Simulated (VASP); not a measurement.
The system is Ni.

```xyz
1
Lattice="0.0000 1.7620 1.7620 1.7620 0.0000 1.7620 1.7620 1.7620 0.0000" Properties=species:S:1:pos:R:3 pbc="T T T"
Ni    0.0000    0.0000    0.0000
```

```yaml
Program: VASP 6.6.1
Task: relaxation of cell and atoms
Functional: LDA
Potentials_or_basis: VASP PAW LDA potentials, release 64 (Ni)
Cutoff: 600 eV
k_mesh: 21 × 21 × 21
Occupations: fermi-dirac, width 0.1 eV
Spin: collinear spin, ferromagnetic start
Starting_moments: "[1.0] μB"
```

At the start: pressure -17.6 GPa; volume 10.94 Å³/atom.

**Question.** How do energy, volume and symmetry change on relaxing?

**Answer.** Over 4 steps the energy falls by 54.1 meV/atom and the volume is 10.03 Å³/atom (-8.3 %); space group Fm-3m (No. 225, to 0.1 Å) before and after; moment 0.55 μB per cell.

Step by step:
```
step  energy change (eV)  largest force (eV/Å)  pressure (GPa)  volume (Å³)
   1              0.0000                0.0000          -17.55        10.94
   2              0.0190                0.0000           29.09         9.15
   3             -0.0541                0.0000           -0.39        10.05
   4             -0.0541                0.0000            0.05        10.03
```

Final structure:
```cif
data_structure
_symmetry_space_group_name_H-M 'P 1'
_symmetry_Int_Tables_number 1
_cell_length_a 2.4208
_cell_length_b 2.4208
_cell_length_c 2.4208
_cell_angle_alpha 60.000
_cell_angle_beta 60.000
_cell_angle_gamma 60.000
_cell_volume 10.03
loop_
_atom_site_label
_atom_site_type_symbol
_atom_site_fract_x
_atom_site_fract_y
_atom_site_fract_z
_atom_site_occupancy
Ni1 Ni 0.00000 0.00000 0.00000 1
```

Cost: the LDA cell relaxation behind this needed 1.9 min on one MPI rank of Intel Xeon 6975P-C (Granite Rapids). The command was `mpirun -np 1 vasp_std > vasp.out`. The host was shared with other jobs.
